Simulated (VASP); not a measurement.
Write the native input for VASP 6.6.1 that does the following.

```yaml
Task: single point
Functional: PBE
Potentials_or_basis: VASP PAW PBE potentials, release 64 (Zr_sv, S)
Cutoff: 500 eV
k_mesh: 18 × 18 × 9
Occupations: gaussian, width 0.02 eV
Spin: no spin polarisation
Dipole_correction: no
Further_INCAR_settings: ALGO = Normal; EDIFF = 1e-06; NBANDS = 19
```

The structure of ZrS2 lies in POSCAR:

```
ZrS2
1.0
    3.6852159515      0.0000000000      0.0000000000
   -1.8426079758      3.1914906324      0.0000000000
    0.0000000000      0.0000000000      6.7570934289
Zr S
1 2
Direct
    0.0000000000      0.0000000000      0.0000000000
    0.6666666667      0.3333333333      0.7856616307
    0.3333333333      0.6666666667      0.2143383693
```

These files were run (other wordings do the same):

INCAR

```
SYSTEM = ZrS2
PREC = Accurate ; ENCUT = 500
EDIFF = 1E-6 ; ISMEAR = 0
SIGMA = 0.02 ; LREAL = .False.
LASPH = .True. ; NELM = 120
ALGO = Normal ; ISIF = 2
LWAVE = .False. ; LCHARG = .True.
GGA = PE ; LELF = .True.
LVHAR = .True. ; NBANDS = 19
GGA_COMPAT = .False.
```

KPOINTS

```
Automatic mesh
0
Gamma
  18 18 9
  0 0 0
```

Potentials or basis: VASP PAW PBE potentials, release 64 (Zr_sv, S).

Command:

```bash
$ cat potpaw_PBE.64/Zr_sv/POTCAR potpaw_PBE.64/S/POTCAR > POTCAR
$ mpirun -np 1 vasp_std > vasp.out
```

It gave:

- Pressure: 0.0 GPa
- Largest force: 0.009 eV/Å
- Band gap on the k mesh: 1.14 eV (least direct gap 1.69 eV)

Caveat: this functional lacks dispersion, which binds layers or chains, so the pressure and a relaxed spacing across them are unreliable.

Wall time 14 min on 1 thread of Intel Xeon 8259CL, on a shared host, peak memory 0.48 GiB.
